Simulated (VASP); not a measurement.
Here is a VASP 6.6.1 calculation.

Contents of INCAR:

```
  PREC = Accurate
  ENCUT = 400
  EDIFF = 1E-8
  ISMEAR = -1
  SIGMA = 0.15
  LREAL = F
  LASPH = T
  NELM = 120
  ALGO = Normal
  ISIF = 2
  LWAVE = F
  LCHARG = F
  LEFG = T
  NBANDS = 23
  GGA_COMPAT = F
```

Contents of KPOINTS:

```
regular mesh
0
Gamma
  12 12 10
```

File POSCAR:

```
BaAu2
1.0
    4.7288611346      0.0000000000      0.0000000000
   -2.3644305673      4.0953138735      0.0000000000
    0.0000000000      0.0000000000      4.0478724610
Ba Au
1 2
Direct
    0.0000000000      0.0000000000      0.0000000000
    0.3333333333      0.6666666667      0.5000000000
    0.6666666667      0.3333333333      0.5000000000
```

Potentials or basis: VASP PAW LDA potentials, release 64 (Ba_sv, Au).

Run with:

```bash
$ cat potpaw_LDA.64/Ba_sv/POTCAR potpaw_LDA.64/Au/POTCAR > POTCAR
$ mpirun -np 1 vasp_std > vasp.out
```

(1) Estimate the pressure.

(2) What does it give for the band gap on the k mesh?

Answers

(1) 0.8 GPa.

(2) zero (bands 16 and 17 overlap by 2.33 eV).

Caveat: without QUAD_EFG the Cq values of the log hold for a quadrupole moment of 1 mb, not for the nuclei; spin-orbit coupling is left out, which moves the levels of the heavy elements.

Cost: the VASP run behind this (3 atoms in its input) needed 71 s (wall time) on one MPI rank of Intel Xeon 8481C. The host was shared, so the time is rough.
